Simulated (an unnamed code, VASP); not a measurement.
Ca2SiN2 in VASP and in the unnamed code

```xyz
5
Lattice="5.5081 0.0000 0.0000 -2.7541 4.7702 0.0000 0.0000 0.0000 5.1404" Properties=species:S:1:pos:R:3 pbc="T T T"
Ca    0.0000    3.1801    0.0000
Ca    2.7541    1.5901    0.0000
Si    0.0000    0.0000    0.0000
N     0.0000    0.0000    3.1588
N     0.0000    0.0000    1.9816
```

Alike in both runs: functional PBE; k mesh 6 × 6 × 4; occupations gaussian, width 0.1 eV; no spin polarisation.

The unnamed code relaxed the structure, and its values are those at the end. VASP's run is a single point on that final structure, the one shown.

|  | VASP | unnamed code |
| --- | --- | --- |
| version | VASP 6.6.1 | unnamed code |
| potentials or method | VASP PAW PBE potentials, release 64 (Ca_sv, Si, N_h) | scalar-relativistic, plane waves, PAW |
| plane-wave cutoff (eV) | 1330 | 420 |
| valence electrons in the cell | 34 | 34 |

|  | VASP | unnamed code | unnamed code less VASP |
| --- | --- | --- | --- |
| gap on the k mesh at the Fermi level (eV) | none | none | - |
| pressure (GPa) | 0.2 | 0.2 | 0.00 |
| rms of the force components (eV/Å) | 0.011 | 0.007 | -0.0039 |

A gap of «none» marks a metal or a gap that the smearing closes.

Time and hardware:

- unnamed code: 147 s of wall time on 1 thread of an Intel Xeon at 2.5 GHz (Skylake/Cascade Lake), started by `dft run input.yaml --threads 1 --pin off --max-ram 2560MiB --backend cpu --events-out ev --progress --plain --runs-dir out`.

Each time is that of a single run on a host shared with other jobs, which can slow it. The unnamed code's time covers its whole relaxation, of 13 steps. The unnamed code was a development build. These times show the scale of the cost.
